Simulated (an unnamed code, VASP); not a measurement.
One calculation of Rh, two programs

POSCAR

```
Rh
1.0
    2.5954974576      0.0000000000      0.0000000000
   -1.2977487288      2.2477667337      0.0000000000
    0.0000000000      0.0000000000      4.6965065961
Rh
2
Direct
    0.6666666667      0.3333333333      0.7500000000
    0.3333333333      0.6666666667      0.2500000000
```

INCAR.step1

```
PREC     = Accurate       # precision mode
ENCUT    = 520            # plane-wave cutoff, eV
ISMEAR   = 0              # smearing method
SIGMA    = 0.15           # smearing width, eV
LREAL    = False          # projectors in reciprocal space
LASPH    = True           # aspherical terms in the spheres
NELM     = 60             # most SCF steps
NBANDS   = 22             # bands
GGA      = PE             # functional
ALGO     = Normal         # electronic algorithm
EDIFF    = 1E-4           # SCF threshold, eV
LWAVE    = True           # write WAVECAR
LCHARG   = False          # write CHGCAR
```

The input INCAR.step2:

```
PREC     = Accurate       # precision mode
ENCUT    = 520            # plane-wave cutoff, eV
EDIFF    = 1E-6           # SCF threshold, eV
ISMEAR   = 0              # smearing method
SIGMA    = 0.15           # smearing width, eV
LREAL    = False          # projectors in reciprocal space
LASPH    = True           # aspherical terms in the spheres
NELM     = 60             # most SCF steps
ALGO     = Normal         # electronic algorithm
ISIF     = 2              # what is computed and relaxed
LWAVE    = False          # write WAVECAR
LCHARG   = False          # write CHGCAR
METAGGA  = R2SCAN         # meta-GGA
LMIXTAU  = True         
NBANDS   = 22             # bands
ISTART   = 1
```

The input KPOINTS:

```
regular mesh
0
Gamma
  24 24 14
```

Input for the unnamed code:

```yaml
crystal:
  lattice:
    - [2.5954974576, 0.0, 0.0]
    - [-1.2977487288, 2.2477667337, 0.0]
    - [0.0, 0.0, 4.6965065961]
  atoms:
    - { symbol: Rh, position: [0.6666666667, 0.3333333333, 0.75] }
    - { symbol: Rh, position: [0.3333333333, 0.6666666667, 0.25] }
basis:
  ecutwfc: 500
kpoints:
  mp_grid: { grid: [24, 24, 14] }
hamiltonian:
  xc: r2scan
scf:
  occupations: { method: gaussian, width: 0.15 }
output:
  forces: true
  stress: true
  eigenvalues: true
```

Change from the starting cell: strain -0.040 along x and y, +0.080 along z, atoms carried along.

Alike in both runs: task single point; functional r2SCAN; k mesh 24 × 24 × 14; occupations gaussian, width 0.15 eV; no spin polarisation.

|  | VASP | unnamed code |
| --- | --- | --- |
| version | VASP 6.6.1 | unnamed code |
| potentials or method | VASP PAW PBE potentials, release 64 (Rh_pv) | scalar-relativistic, plane waves, PAW |
| plane-wave cutoff (eV) | 520 | 500 |
| valence electrons in the cell | 30 | 34 |

```csv
,VASP,unnamed code,unnamed code less VASP
gap on the k mesh at the Fermi level (eV),none,none,-
pressure (GPa),6.6,5.3,-1.28
"traceless stress, the component that is largest in VASP (GPa)",-22.65,-22.25,+0.405
```

VASP's potentials were made for PBE, not for r2SCAN. A gap of «none» marks a metal or a gap that the smearing closes. The functional is the same, so the differences come from potentials, cutoffs and numerics. VASP's potentials hold 30 valence electrons a cell and the unnamed code's 34, so a difference there can come from the potentials and not from the codes.

Time and hardware:

- unnamed code: 7.3 s of wall time on 2 threads of an Intel Xeon 6975P-C (Granite Rapids), started by `dft run input.yaml --threads 2 --pin off --max-ram 5120MiB --backend cpu --events-out ev --progress --plain --runs-dir out`.

Each run was timed once on a host shared with other jobs, which can slow it. A time includes anything else that the run computed. The unnamed code was a development build.
